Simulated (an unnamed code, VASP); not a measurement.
SiSe3 in VASP and in the unnamed code

POSCAR

```
SiSe3
1.0
    5.5217456852      0.0000000000      0.0000000000
   -2.7608728426      4.7819720366      0.0000000000
    0.0000000000      0.0000000000      7.6843322198
Si Se
2 6
Direct
    0.3333333333      0.6666666667      0.2500000000
    0.6666666667      0.3333333333      0.7500000000
    0.8327977809      0.6655955617      0.2500000000
    0.1672022191      0.8327977809      0.7500000000
    0.3344044383      0.1672022191      0.2500000000
    0.1672022191      0.3344044383      0.7500000000
    0.8327977809      0.1672022191      0.2500000000
    0.6655955617      0.8327977809      0.7500000000
```

File INCAR.step1:

```
SYSTEM = SiSe3
PREC = Accurate
ENCUT = 520
ISMEAR = 0
SIGMA = 0.1
LREAL = .False.
LASPH = .True.
NELM = 100
NBANDS = 32
GGA = PE
ALGO = Normal
EDIFF = 1E-4
LWAVE = .True.
LCHARG = .False.
```

File INCAR.step2:

```
SYSTEM = SiSe3
PREC = Accurate
ENCUT = 520
EDIFF = 1E-7
ISMEAR = 0
SIGMA = 0.1
LREAL = .False.
LASPH = .True.
NELM = 100
ALGO = Normal
ISIF = 2
LWAVE = .False.
LCHARG = .True.
METAGGA = R2SCAN
LMIXTAU = .True.
LELF = .True.
LVHAR = .True.
NBANDS = 32
ISTART = 1
```

KPOINTS

```
regular mesh
0
Gamma
  12 12 6
  0 0 0
```

Input for the unnamed code:

```yaml
crystal:
  lattice:
    - [5.5217456852, 0.0, 0.0]
    - [-2.7608728426, 4.7819720366, 0.0]
    - [0.0, 0.0, 7.6843322198]
  atoms:
    - { symbol: Si, position: [0.3333333333, 0.6666666667, 0.25] }
    - { symbol: Si, position: [0.6666666667, 0.3333333333, 0.75] }
    - { symbol: Se, position: [0.8327977809, 0.6655955617, 0.25] }
    - { symbol: Se, position: [0.1672022191, 0.8327977809, 0.75] }
    - { symbol: Se, position: [0.3344044383, 0.1672022191, 0.25] }
    - { symbol: Se, position: [0.1672022191, 0.3344044383, 0.75] }
    - { symbol: Se, position: [0.8327977809, 0.1672022191, 0.25] }
    - { symbol: Se, position: [0.6655955617, 0.8327977809, 0.75] }
basis:
  ecutwfc: 500
  ecutrho_ratio: 8
kpoints:
  mp_grid: { grid: [12, 12, 6] }
hamiltonian:
  xc: r2scan
scf:
  occupations: { method: gaussian, width: 0.1 }
  initial_density: { chi_scale: 0.3 }
output:
  forces: true
  eigenvalues: true
  stress: true
```

Alike in both runs: task single point; functional r2SCAN; k mesh 12 × 12 × 6; occupations gaussian, width 0.1 eV; no spin polarisation.

```csv
,VASP,unnamed code
version,VASP 6.6.1,unnamed code
potentials or method,"VASP PAW PBE potentials, release 64 (Si, Se)","scalar-relativistic, plane waves, PAW"
plane-wave cutoff (eV),520,500
valence electrons in the cell,44,104
```

|  | VASP | unnamed code | unnamed code less VASP |
| --- | --- | --- | --- |
| gap on the k mesh at the Fermi level (eV) | none | none | - |
| pressure (GPa) | 0.0 | 0.0 | +0.03 |

VASP's potentials were made for PBE, not for r2SCAN. A gap of «none» marks a metal or a gap that the smearing closes. VASP's potentials hold 44 valence electrons a cell and the unnamed code's 104, so a difference there can come from the potentials and not from the codes.

How long it took:

- unnamed code: 55 s of wall time on 1 thread of an Intel Xeon 6975P-C (Granite Rapids), started by `dft run input.yaml --threads 1 --pin off --max-ram 2560MiB --backend cpu --events-out ev --progress --plain --runs-dir out`.

Each run was timed once on a host shared with other jobs, which can slow it. A time includes anything else that the run computed. The unnamed code was a development build. These times show the scale of the cost.
